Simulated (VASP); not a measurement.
Here is a VASP 6.6.1 calculation.

File INCAR:

```
  PREC = Accurate
  ENCUT = 520
  EDIFF = 1E-6
  ISMEAR = 0
  SIGMA = 0.02
  LREAL = Auto
  LASPH = True
  NELM = 100
  ALGO = Normal
  ISIF = 2
  LWAVE = False
  LCHARG = False
  GGA = PS
  NBANDS = 96
```

KPOINTS

```
regular mesh
0
Gamma
  4 4 4
```

Contents of POSCAR:

```
BaSrTi2O6
1.0
   -3.9327098750      3.9327098750      3.9278418308
    3.9327098750     -3.9327098750      3.9278418308
    3.9327098750      3.9327098750     -3.9278418308
Ba Sr Ti O
2 2 4 12
Direct
    0.5000000000      0.5000000000      0.5000000000
    0.0000000000      0.0000000000      0.5000000000
    0.0000000000      0.5000000000      0.0000000000
    0.5000000000      0.0000000000      0.0000000000
    0.0000000000      0.0000000000      0.0000000000
    0.5000000000      0.5000000000      0.0000000000
    0.5000000000      0.0000000000      0.5000000000
    0.0000000000      0.5000000000      0.5000000000
   -0.0036056372      0.2500000000      0.2463943628
    0.4963943628      0.7500000000      0.2463943628
    0.5036056372      0.2500000000      0.7536056372
    0.0036056372      0.7500000000      0.7536056372
    0.2500000000     -0.0036056372      0.2463943628
    0.7500000000      0.4963943628      0.2463943628
    0.7500000000      0.0036056372      0.7536056372
    0.2500000000      0.5036056372      0.7536056372
    0.2500000000      0.2500000000      0.0000000000
    0.7500000000      0.7500000000      0.0000000000
    0.7500000000      0.2500000000      0.5000000000
    0.2500000000      0.7500000000      0.5000000000
```

Potentials or basis: VASP PAW PBE potentials, release 64 (Ba_sv, Sr_sv, Ti_sv, O).

The run is started by

```sh
$ cat potpaw_PBE.64/Ba_sv/POTCAR potpaw_PBE.64/Sr_sv/POTCAR potpaw_PBE.64/Ti_sv/POTCAR potpaw_PBE.64/O/POTCAR > POTCAR
$ mpirun -np 1 vasp_std > vasp.out
```

Question: Estimate the band gap on the k mesh.

Answer: 1.77 eV.

Question: What does it give for the pressure?

Answer: 1.4 GPa.

Question: Predict the largest force.

Answer: 0.049 eV/Å.

Forces on the atoms (eV/Å):
```
Ba   0.000  0.000  0.000
Ba   0.000  0.000  0.000
Sr   0.000  0.000  0.000
Sr   0.000  0.000  0.000
Ti   0.000  0.000  0.000
Ti   0.000  0.000  0.000
Ti   0.000  0.000  0.000
Ti   0.000  0.000  0.000
O    0.000 -0.049  0.000
O    0.000 -0.049  0.000
O    0.000  0.049  0.000
O    0.000  0.049  0.000
O   -0.049  0.000  0.000
O   -0.049  0.000  0.000
O    0.049  0.000  0.000
O    0.049  0.000  0.000
O    0.000  0.000  0.000
O    0.000  0.000  0.000
O    0.000  0.000  0.000
O    0.000  0.000  0.000
```

Caveat: the PAW data sets were made with another functional, which shifts forces and pressure a little; spin-orbit coupling is left out, which moves the levels of the heavy elements. A k mesh can miss the band edges.

The PBEsol single point behind this (20 atoms in its input) needed 20 min of wall time on one MPI rank of Intel Xeon Platinum 8488C (Sapphire Rapids). The host was shared with other jobs, which can slow a run.
